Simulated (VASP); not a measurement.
Set up this calculation in VASP 6.6.1, as the native input.

- Task: single point
- Functional: PBEsol
- Potentials or basis: VASP PAW PBE potentials, release 64 (Mo_sv)
- Cutoff: 500 eV
- k mesh: 18 × 18 × 18
- Occupations: gaussian, width 0.1 eV
- Spin: no spin polarisation
- Dipole correction: no
- Further INCAR settings: ALGO = Normal; EDIFF = 1e-06; NBANDS = 13

The structure of Mo lies in POSCAR:

```
Mo
1.0
   -1.6102416241      1.6102416241      1.6102416241
    1.6102416241     -1.6102416241      1.6102416241
    1.6102416241      1.6102416241     -1.6102416241
Mo
1
Direct
    0.0000000000      0.0000000000      0.0000000000
```

One way to write it, as run:

INCAR

```
SYSTEM = Mo
  ALGO = Normal
  EDIFF = 1E-6
  ENCUT = 500
  GGA = PS
  GGA_COMPAT = .FALSE.
  ISIF = 2
  ISMEAR = 0
  LASPH = .TRUE.
  LCHARG = .FALSE.
  LREAL = .FALSE.
  LWAVE = .FALSE.
  NBANDS = 13
  NELM = 120
  PREC = Accurate
  SIGMA = 0.1
```

KPOINTS

```
k-points
0
G
  18 18 18
  0 0 0
```

Potentials or basis: VASP PAW PBE potentials, release 64 (Mo_sv).

The run is started by

```bash
$ cat potpaw_PBE.64/Mo_sv/POTCAR > POTCAR
$ mpirun -np 1 vasp_std > vasp.out
```

It gave:

- Pressure: -19.7 GPa
- Band gap on the k mesh: zero (bands 7 and 8 overlap by 4.89 eV)

Caveat: the cell stands under tension; the PAW data sets were made with another functional, which shifts forces and pressure a little.

Run time: 40 s on 1 thread of Intel(R) Xeon(R) Processor (Emerald Rapids), on a shared host, peak memory 0.15 GiB.
